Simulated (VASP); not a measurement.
# ZrO2 (Fm-3m) in VASP: notebook

The runs below take ZrO2 through elastic constants, with r2SCAN.

All numbers are computed with VASP 6.6.1; they aren't measurements. Logs are shortened: lines on timing, memory, paths and dates and some standing lists are left out, and cuts for length are marked.

**1. The cell of the first run**

The structure is cubic, space group Fm-3m (No. 225). Conventional cell: a = 5.001 Å, b = 5.001 Å, c = 5.001 Å, α = 90.00°, β = 90.00°, γ = 90.00°. Within 2.9 Å of Zr (site symmetry m-3m) lie 8 O at 2.17 Å. O (site symmetry -43m) has 4 Zr at 2.17 Å and 6 O at 2.50 Å within 2.9 Å.

**2. Elastic constants, r2SCAN**

Contents of INCAR:

```
ALGO = Normal ; EDIFF = 1E-8
ENCUT = 660 ; GGA_COMPAT = False
IBRION = 6 ; ISIF = 3
ISMEAR = 0 ; KPAR = 4
LASPH = True ; LCHARG = False
LMIXTAU = True ; LREAL = False
LWAVE = False ; METAGGA = R2SCAN
NELM = 120 ; NFREE = 2
NSW = 1 ; POTIM = 0.015
PREC = Accurate ; SIGMA = 0.01
```

Contents of KPOINTS:

```
k-points
0
Gamma
  8 8 8
```

Contents of POSCAR:

```
ZrO2
1.0
    0.0000000000      2.5005914020      2.5005914020
    2.5005914020      0.0000000000      2.5005914020
    2.5005914020      2.5005914020      0.0000000000
Zr O
1 2
Direct
    0.0000000000      0.0000000000      0.0000000000
    0.2500000000      0.2500000000      0.2500000000
    0.7500000000      0.7500000000      0.7500000000
```

Potentials or basis: VASP PAW PBE potentials, release 64 (Zr_sv, O).

Command:

```bash
$ cat potpaw_PBE.64/Zr_sv/POTCAR potpaw_PBE.64/O/POTCAR > POTCAR
$ mpirun -np 4 vasp_std > vasp.out
```

OUTCAR:

```text
EDIFF = 1E-8
   ENCUT = 660
   IBRION = 6
   ISIF = 3
   ISMEAR = 0
   LASPH = True
   LREAL = False
   METAGGA = R2SCAN
   NELM = 120
   NFREE = 2
   NSW = 1
   POTIM = 0.015
   PREC = Accurate

 ion  position               nearest neighbor table
   1  0.000  0.000  0.000-   2 2.17   3 2.17   3 2.17   3 2.17   3 2.17   2 2.17   2 2.17   2 2.17

   2  0.250  0.250  0.250-   1 2.17   1 2.17   1 2.17   1 2.17
   3  0.750  0.750  0.750-   1 2.17   1 2.17   1 2.17   1 2.17

  LATTYP: Found a face centered cubic cell.
 ALAT       =     5.0011828040

  Lattice vectors:

 A1 = (   0.0000000000,   2.5005914020,   2.5005914020)
 A2 = (   2.5005914020,   0.0000000000,   2.5005914020)
 A3 = (   2.5005914020,   2.5005914020,   0.0000000000)

Analysis of symmetry for initial positions (statically):
=====================================================================
 Subroutine PRICEL returns:
 Original cell was already a primitive cell.

 Routine SETGRP: Setting up the symmetry group for a
 face centered cubic supercell.

 Subroutine GETGRP returns: Found 48 space group operations
 (whereof 48 operations were pure point group operations)
 out of a pool of 48 trial point group operations.

The static configuration has the point symmetry O_h .

Analysis of symmetry for dynamics (positions and initial velocities):
=====================================================================
 Subroutine PRICEL returns:
 Original cell was already a primitive cell.

 Routine SETGRP: Setting up the symmetry group for a
 face centered cubic supercell.

 Subroutine GETGRP returns: Found 48 space group operations
 (whereof 48 operations were pure point group operations)
 out of a pool of 48 trial point group operations.

The dynamic configuration has the point symmetry O_h .

 Subroutine INISYM returns: Found 48 space group operations
[... 795 lines left out ...]
      4     -19.0428      2.00000
      5     -10.4413      2.00000
      6      -9.6899      2.00000
[... 8 lines left out ...]
     15      14.7050      0.00000
     16      15.8959      0.00000

 [... further k-points ...]

------------------------ aborting loop because EDIFF is reached ----------------------------------------

  FORCE on cell =-STRESS in cart. coord.  units (eV):
  Direction    XX          YY          ZZ          XY          YZ          ZX
  --------------------------------------------------------------------------------------
  -------------------------------------------------------------------------------------
  Total        2.9673527      2.9632470      2.9632470      0.0000000      0.1476768      0.0000000
  in kB      152.0272930    151.8169445    151.8169445      0.0000000      7.5659719      0.0000000
  external PRESSURE =     151.8870607 kB  Pullay stress =       0.0000000 kB
[... 18 lines left out ...]
  FREE ENERGIE OF THE ION-ELECTRON SYSTEM (eV)
  ---------------------------------------------------
  free  energy   TOTEN  =       -45.7828031429 eV

  energy  without entropy=      -45.7828031429  energy(sigma->0) =      -45.78280314

 INTERNAL STRAIN TENSORS FROM STRAINED CELLS
 ============================================

 INTERNAL STRAIN TENSOR FOR ION    1 for displacements in x,y,z  (eV/Angst):
          X           Y           Z          XY          YZ          ZX
  --------------------------------------------------------------------------------
  x     0.00000    -0.00000     0.00000     0.00000    -0.00000     0.00000
  y     0.00000    -0.00000     0.00000     0.00000    -0.00000    -0.00000
  z     0.00000    -0.00000     0.00000     0.00000    -0.00000    -0.00000

 INTERNAL STRAIN TENSORS FROM DISPLACED ATOMS
 ============================================

 INTERNAL STRAIN TENSOR FOR ION    1 for displacements in x,y,z  (eV/Angst):
          X           Y           Z          XY          YZ          ZX
  --------------------------------------------------------------------------------
  x     0.00000     0.00000     0.00000     0.00000     0.00000     0.00000
  y     0.00000     0.00000     0.00000     0.00000     0.00000     0.00000
  z     0.00000     0.00000     0.00000     0.00000     0.00000     0.00000

 INTERNAL STRAIN TENSOR FOR ION    3 for displacements in x,y,z  (eV/Angst):
          X           Y           Z          XY          YZ          ZX
  --------------------------------------------------------------------------------
  x    -0.00000     0.00000     0.00000     0.00000     9.84417     0.00000
  y    -0.00000     0.00000    -0.00000     0.00000     0.00000     9.84417
  z     0.00000     0.00000    -0.00000     9.84417     0.00000     0.00000

 Eigenvectors and eigenvalues of the dynamical matrix
 ----------------------------------------------------

   1 f  =   18.621619 THz   117.003084 2PiTHz  621.150354 cm-1    77.012794 meV
             X         Y         Z           dx          dy          dz
      0.000000  0.000000  0.000000     0.000000    0.000000    0.000000
      1.250296  1.250296  1.250296    -0.175282   -0.685037   -0.000000
      3.750887  3.750887  3.750887     0.175282    0.685037    0.000000
[... 43 lines left out ...]
   9 f/i=    0.003616 THz     0.022718 2PiTHz    0.120607 cm-1     0.014953 meV
             X         Y         Z           dx          dy          dz
      0.000000  0.000000  0.000000    -0.654275    0.470872    0.301435
      1.250296  1.250296  1.250296    -0.273761    0.197022    0.126126
      3.750887  3.750887  3.750887    -0.273761    0.197022    0.126126

--------------------------------------------------------------------------------------------------------

 ELASTIC MODULI CONTR FROM IONIC RELAXATION (kBar)
 Direction    XX          YY          ZZ          XY          YZ          ZX
 --------------------------------------------------------------------------------
 XX          -0.0000      0.0000     -0.0000     -0.0000      0.0000      0.0000
 YY           0.0000     -0.0000      0.0000      0.0000     -0.0000     -0.0000
 ZZ          -0.0000      0.0000     -0.0000      0.0000     -0.0000      0.0000
 XY          -0.0000      0.0000      0.0000   -437.4087      0.0000      0.0000
 YZ           0.0000     -0.0000     -0.0000      0.0000   -437.4087      0.0000
 ZX           0.0000     -0.0000      0.0000      0.0000      0.0000   -437.4087
 --------------------------------------------------------------------------------

 TOTAL ELASTIC MODULI (kBar)
 Direction    XX          YY          ZZ          XY          YZ          ZX
 --------------------------------------------------------------------------------
 XX        6341.2572   1403.2246   1403.2246     -0.0000      0.0000     -0.0000
 YY        1403.2246   6341.2572   1403.2246      0.0000      0.0000     -0.0000
 ZZ        1403.2246   1403.2246   6341.2572     -0.0000      0.0000     -0.0000
 XY          -0.0000      0.0000     -0.0000    843.3778      0.0000      0.0000
 YZ           0.0000      0.0000      0.0000      0.0000    843.3778      0.0000
 ZX          -0.0000     -0.0000     -0.0000      0.0000      0.0000    843.3778
 --------------------------------------------------------------------------------
```

OSZICAR:

```text
N       E                     dE             d eps       ncg     rms          rms(c)
DAV:   1     0.205830518937E+03    0.20583E+03   -0.17451E+04   928   0.192E+03
DAV:   2    -0.513852788536E+02   -0.25722E+03   -0.25184E+03  1192   0.434E+02
DAV:   3    -0.614371650511E+02   -0.10052E+02   -0.10037E+02  1480   0.876E+01
[... 272 lines left out ...]
DAV:   8    -0.457828028085E+02   -0.87959E-05   -0.81978E-06  3736   0.350E-02    0.128E-03
DAV:   9    -0.457828030194E+02   -0.21087E-06   -0.58975E-07  3720   0.955E-03    0.646E-04
DAV:  10    -0.457828031159E+02   -0.96463E-07   -0.18431E-07  3584   0.556E-03    0.320E-04
DAV:  11    -0.457828031375E+02   -0.21641E-07   -0.36794E-08  3456   0.243E-03    0.142E-04
DAV:  12    -0.457828031429E+02   -0.53906E-08   -0.58048E-09  2288   0.857E-04
  17 F= -.45782803E+02 E0= -.45782803E+02  d E =-.782549E-37
```

Run time: 26 min. Hardware: 4 MPI ranks of Intel Xeon Platinum 8175M at 2.50GHz (Skylake/Cascade Lake), shared host; peak memory 0.33 GiB.

Results:

| Property | Result |
| --- | --- |
| Elastic constants C11, C12, C44 | 649, 155, 84 GPa |
| Voigt bulk modulus | 320 GPa |
| Highest phonon frequency at Γ, LO-TO splitting left out | 621 cm⁻¹ |

Phonon frequencies in cm⁻¹ (negative: imaginary):
| q point | frequencies |
| --- | --- |
| (0.000, 0.000, 0.000) | 0 0 0 304 304 304 621 621 621 |

Elastic tensor in Voigt notation (GPa, in the Cartesian axes of the cell as first typed):
```
649 155 155   0   0   0
155 649 155   0   0   0
155 155 649   0   0   0
  0   0   0  84   0   0
  0   0   0   0  84   0
  0   0   0   0   0  84
```

Clamped-ion elastic tensor (GPa):
```
649 155 155   0   0   0
155 649 155   0   0   0
155 155 649   0   0   0
  0   0   0 128   0   0
  0   0   0   0 128   0
  0   0   0   0   0 128
```

On the elastic constants: the cell is under a pressure of 15.2 GPa, the mean of the first three numbers on the first "in kB" line of OUTCAR. That line isn't among those quoted here. By convention, VASP's IBRION = 6 tables give the curvature of the energy in logarithmic strain, while the moduli and stability follow from the slopes of stress against strain. In a stressed cell the two differ by the pressure in the nine constants of the upper-left block (C11, C12, …, C33). So 15.2 GPa was added to those nine, and the others, such as C44, are unchanged. That makes C11 649 GPa in place of 634, and the Voigt bulk modulus 320 GPa in place of 305. The table in the OUTCAR excerpt is as VASP printed it.

Caveat: the cell is under stress, which shifts elastic constants; the PAW data sets were made with another functional, which shifts forces and pressure a little.

**3. Elastic constants, r2SCAN**

This run uses another cell than the first one, of 10.90 Å³/atom.

Contents of INCAR:

```
PREC = Accurate
ENCUT = 660
EDIFF = 1E-8
ISMEAR = 0
SIGMA = 0.01
LREAL = F
LASPH = T
NELM = 120
ALGO = Normal
ISIF = 3
LWAVE = F
LCHARG = T
METAGGA = R2SCAN
LMIXTAU = T
IBRION = 6
NFREE = 2
POTIM = 0.015
NSW = 1
GGA_COMPAT = F
KPAR = 4
```

Contents of KPOINTS:

```
Automatic mesh
0
Gamma
  8 8 8
```

Contents of POSCAR:

```
ZrO2
1.0
    0.0000000000      2.5381814464      2.5381814464
    2.5381814464      0.0000000000      2.5381814464
    2.5381814464      2.5381814464      0.0000000000
Zr O
1 2
Direct
    0.0000000000      0.0000000000      0.0000000000
    0.2500000000      0.2500000000      0.2500000000
    0.7500000000      0.7500000000      0.7500000000
```

Potentials or basis: VASP PAW PBE potentials, release 64 (Zr_sv, O).

Command:

```bash
$ cat potpaw_PBE.64/Zr_sv/POTCAR potpaw_PBE.64/O/POTCAR > POTCAR
$ mpirun -np 4 vasp_std > vasp.out
```

OUTCAR:

```text
PREC = Accurate
   ENCUT = 660
   EDIFF = 1E-8
   ISMEAR = 0
   LREAL = F
   LASPH = T
   NELM = 120
   ISIF = 3
   METAGGA = R2SCAN
   IBRION = 6
   NFREE = 2
   POTIM = 0.015
   NSW = 1

 ion  position               nearest neighbor table
   1  0.000  0.000  0.000-   3 2.20   3 2.20   3 2.20   2 2.20   3 2.20   2 2.20   2 2.20   2 2.20

   2  0.250  0.250  0.250-   1 2.20   1 2.20   1 2.20   1 2.20
   3  0.750  0.750  0.750-   1 2.20   1 2.20   1 2.20   1 2.20

  LATTYP: Found a face centered cubic cell.
 ALAT       =     5.0763628928

  Lattice vectors:

 A1 = (   0.0000000000,   2.5381814464,   2.5381814464)
 A2 = (   2.5381814464,   0.0000000000,   2.5381814464)
 A3 = (   2.5381814464,   2.5381814464,   0.0000000000)

Analysis of symmetry for initial positions (statically):
=====================================================================
 Subroutine PRICEL returns:
 Original cell was already a primitive cell.

 Routine SETGRP: Setting up the symmetry group for a
 face centered cubic supercell.

 Subroutine GETGRP returns: Found 48 space group operations
 (whereof 48 operations were pure point group operations)
 out of a pool of 48 trial point group operations.

The static configuration has the point symmetry O_h .

Analysis of symmetry for dynamics (positions and initial velocities):
=====================================================================
 Subroutine PRICEL returns:
 Original cell was already a primitive cell.
[... 848 lines left out ...]
  FREE ENERGIE OF THE ION-ELECTRON SYSTEM (eV)
  ---------------------------------------------------
  free  energy   TOTEN  =       -45.8622851037 eV

  energy  without entropy=      -45.8622851037  energy(sigma->0) =      -45.86228510

 INTERNAL STRAIN TENSORS FROM STRAINED CELLS
 ============================================

 INTERNAL STRAIN TENSOR FOR ION    1 for displacements in x,y,z  (eV/Angst):
          X           Y           Z          XY          YZ          ZX
  --------------------------------------------------------------------------------
  x     0.00000     0.00000    -0.00000     0.00000     0.00000     0.00000
  y     0.00000     0.00000     0.00000     0.00000     0.00000    -0.00000
  z    -0.00000     0.00000    -0.00000     0.00000     0.00000    -0.00000

 INTERNAL STRAIN TENSORS FROM DISPLACED ATOMS
 ============================================

 INTERNAL STRAIN TENSOR FOR ION    1 for displacements in x,y,z  (eV/Angst):
          X           Y           Z          XY          YZ          ZX
  --------------------------------------------------------------------------------
  x     0.00000     0.00000     0.00000     0.00000     0.00000     0.00000
  y     0.00000     0.00000     0.00000     0.00000     0.00000     0.00000
  z     0.00000     0.00000     0.00000     0.00000     0.00000     0.00000

 INTERNAL STRAIN TENSOR FOR ION    3 for displacements in x,y,z  (eV/Angst):
          X           Y           Z          XY          YZ          ZX
  --------------------------------------------------------------------------------
  x     0.00000     0.00000     0.00000     0.00000     7.29503     0.00000
  y     0.00000    -0.00000     0.00000     0.00000     0.00000     7.29503
  z     0.00000     0.00000     0.00000     7.29503     0.00000     0.00000

 Eigenvectors and eigenvalues of the dynamical matrix
 ----------------------------------------------------

   1 f  =   17.438683 THz   109.570475 2PiTHz  581.691841 cm-1    72.120564 meV
             X         Y         Z           dx          dy          dz
      0.000000  0.000000  0.000000    -0.000000   -0.000000    0.000000
      1.269091  1.269091  1.269091     0.704948    0.055209    0.000000
      3.807272  3.807272  3.807272    -0.704948   -0.055209    0.000000
[... 43 lines left out ...]
   9 f/i=    0.003346 THz     0.021027 2PiTHz    0.111627 cm-1     0.013840 meV
             X         Y         Z           dx          dy          dz
      0.000000  0.000000  0.000000     0.844319    0.144972    0.082478
      1.269091  1.269091  1.269091     0.353247    0.060654    0.034507
      3.807272  3.807272  3.807272     0.353247    0.060654    0.034507

--------------------------------------------------------------------------------------------------------

 ELASTIC MODULI CONTR FROM IONIC RELAXATION (kBar)
 Direction    XX          YY          ZZ          XY          YZ          ZX
 --------------------------------------------------------------------------------
 XX          -0.0000      0.0000     -0.0000     -0.0000     -0.0000     -0.0000
 YY           0.0000     -0.0000     -0.0000     -0.0000      0.0000      0.0000
 ZZ          -0.0000     -0.0000     -0.0000     -0.0000     -0.0000      0.0000
 XY          -0.0000     -0.0000     -0.0000   -261.9091     -0.0000      0.0000
 YZ          -0.0000      0.0000     -0.0000     -0.0000   -261.9091     -0.0000
 ZX          -0.0000      0.0000      0.0000      0.0000     -0.0000   -261.9091
 --------------------------------------------------------------------------------

 TOTAL ELASTIC MODULI (kBar)
 Direction    XX          YY          ZZ          XY          YZ          ZX
 --------------------------------------------------------------------------------
 XX        5760.7569   1096.7047   1096.7047      0.0000      0.0000     -0.0000
 YY        1096.7047   5760.7569   1096.7047      0.0000      0.0000      0.0000
 ZZ        1096.7047   1096.7047   5760.7569      0.0000     -0.0000      0.0000
 XY           0.0000      0.0000      0.0000    742.4235     -0.0000      0.0000
 YZ           0.0000      0.0000     -0.0000     -0.0000    742.4235     -0.0000
 ZX          -0.0000      0.0000      0.0000      0.0000     -0.0000    742.4235
 --------------------------------------------------------------------------------
```

OSZICAR:

```text
N       E                     dE             d eps       ncg     rms          rms(c)
DAV:   1     0.204825381140E+03    0.20483E+03   -0.17204E+04   928   0.191E+03
DAV:   2    -0.513264334218E+02   -0.25615E+03   -0.25135E+03  1184   0.436E+02
DAV:   3    -0.616538558232E+02   -0.10327E+02   -0.10315E+02  1512   0.871E+01
DAV:   4    -0.618718190738E+02   -0.21796E+00   -0.21791E+00  1200   0.961E+00
[... 265 lines left out ...]
DAV:   8    -0.458622847936E+02   -0.10022E-04   -0.82452E-06  3824   0.353E-02    0.114E-03
DAV:   9    -0.458622849882E+02   -0.19462E-06   -0.54333E-07  3720   0.918E-03    0.589E-04
DAV:  10    -0.458622850609E+02   -0.72685E-07   -0.19601E-07  3584   0.575E-03    0.346E-04
DAV:  11    -0.458622850993E+02   -0.38404E-07   -0.45126E-08  3456   0.272E-03    0.147E-04
DAV:  12    -0.458622851037E+02   -0.43897E-08   -0.65866E-09  2312   0.912E-04
  17 F= -.45862285E+02 E0= -.45862285E+02  d E =-.240765-133
```

stdout:

```text
POSCAR found type information on POSCAR ZrO
 POSCAR found :  2 types and       3 ions
 scaLAPACK will be used
 -----------------------------------------------------------------------------
|                                                                             |
|                                                                             |
|     You enforced a specific xc type in the INCAR file but a different       |
|     I HOPE YOU KNOW WHAT YOU ARE DOING!                                     |
[... 32 lines left out ...]
 Finite differences progress:
 bond charge predicted
 Finite differences progress:
 bond charge predicted
 Finite differences progress:
 bond charge predicted
 Finite differences progress:
 bond charge predicted
 Finite differences progress:
 bond charge predicted
 Finite differences progress:
 bond charge predicted
 Finite differences progress:
```

It took 21 min on 4 MPI ranks of Intel Xeon Platinum 8259CL at 2.50GHz (Skylake/Cascade Lake), shared host; peak memory 0.33 GiB.

Results:

| Quantity | Value |
| --- | --- |
| Elastic constants C11, C12, C44 | 578, 112, 74 GPa |
| Voigt bulk modulus | 267 GPa |
| Highest phonon frequency at Γ, LO-TO splitting left out | 582 cm⁻¹ |

Phonon frequencies in cm⁻¹ (negative: imaginary):
```tsv
q point	frequencies
(0.000, 0.000, 0.000)	0 0 0 255 255 255 582 582 582
```

Elastic tensor in Voigt notation (GPa, in the Cartesian axes of the cell as first typed):
```
578 112 112   0   0   0
112 578 112   0   0   0
112 112 578   0   0   0
  0   0   0  74   0   0
  0   0   0   0  74   0
  0   0   0   0   0  74
```

Clamped-ion elastic tensor (GPa):
```
578 112 112   0   0   0
112 578 112   0   0   0
112 112 578   0   0   0
  0   0   0 100   0   0
  0   0   0   0 100   0
  0   0   0   0   0 100
```

On the elastic constants: here the cell is under a pressure of 2.1 GPa, so 2.1 GPa was added to the nine constants of the upper-left block (C11, C12, …, C33). That makes C11 578 GPa in place of 576, and the Voigt bulk modulus 267 GPa in place of 265. The table in the OUTCAR excerpt is as VASP printed it.

Caveat: the cell is under stress, which shifts elastic constants; the PAW data sets were made with another functional, which shifts forces and pressure a little.
